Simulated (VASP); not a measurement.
Runs of VASP 6.6.1 on Zn. The structure is that of space group Fm-3m (No. 225), or close to it. The cells are those of the table. 

| cell | gap on the mesh (eV) | pressure (GPa) |
| --- | --- | --- |
| a = 2.800 Å, angles 60.0°, 1 atom | none | -1.3 |
| a = 2.754 Å, angles 60.0°, 1 atom | none | (a) |
| a = 2.777 Å, angles 60.0°, 1 atom | none | (b) |
| a = 2.730 Å, angles 60.0°, 1 atom | none | 4.5 |
| a = 2.823 Å, angles 60.0°, 1 atom | none | -2.7 |

Alike in all rows: task single point; level PBE; potentials or basis VASP PAW PBE potentials, release 64 (Zn); no spin polarisation; k mesh 15 × 15 × 15; cutoff (eV) 520; smearing fermi-dirac 0.05 eV.

Question: Fill in the values left out.

Answer: (a) 2.3; (b) 0.4.

A gap of «none» marks levels without a gap at the run's occupations.

Cost: 5 timed runs behind this (PBE single point) took 8.9 to 10 s of wall time each (median 9.8 s), on one MPI rank of Intel Xeon 6975P-C. Launch command: `mpirun -np 1 vasp_std > vasp.out`. The hosts were shared with other jobs.
